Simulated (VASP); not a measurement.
Input of a VASP 6.6.1 run:

The input INCAR:

```
SYSTEM = Fe
  PREC = Accurate
  ENCUT = 600
  EDIFF = 1E-6
  ISMEAR = -1
  SIGMA = 0.27211386245988
  LREAL = .False.
  LASPH = .True.
  NELM = 200
  ALGO = Normal
  ISIF = 2
  LWAVE = .False.
  LCHARG = .False.
  LNONCOLLINEAR = .True.
  MAGMOM = 0 0 2 1.414 0 1.414
  LORBIT = 11
  LMAXMIX = 4
  GGA = PE
  NBANDS = 28
  GGA_COMPAT = .False.
```

The input KPOINTS:

```
Automatic mesh
0
Gamma
  2 2 2
  0 0 0
```

Contents of POSCAR:

```
Fe
1.0
    2.8660000000      0.0000000000      0.0000000000
    0.0000000000      2.8660000000      0.0000000000
    0.0000000000      0.0000000000      2.8660000000
Fe
2
Direct
    0.0069783671      0.0000000000      0.0000000000
    0.5200000000      0.5000000000      0.5000000000
```

Potentials or basis: VASP PAW PBE potentials, release 64 (Fe).

The run is started by

```bash
$ cat potpaw_PBE.64/Fe/POTCAR > POTCAR
$ mpirun -np 1 vasp_ncl > vasp.out
```

Q: What does it give for the net moment?

A: 4.14 μB per cell.

Q: What does it give for the band gap on the k mesh?

A: Zero (bands 16 and 17 overlap by 0.61 eV).

Forces on the atoms (eV/Å):
```
Fe   0.134  0.000  0.000
Fe  -0.134  0.000  0.000
```

Caveat: the k points lie up to 1.10 Å⁻¹ apart, too coarse for converged energies and pressures of a metal; so wide a smearing shifts energies and pressures.

Time and hardware: the PBE single point behind this (2 atoms in its input) took 33 s of wall time on one MPI rank of Intel Xeon 8481C. The host was shared with other jobs.
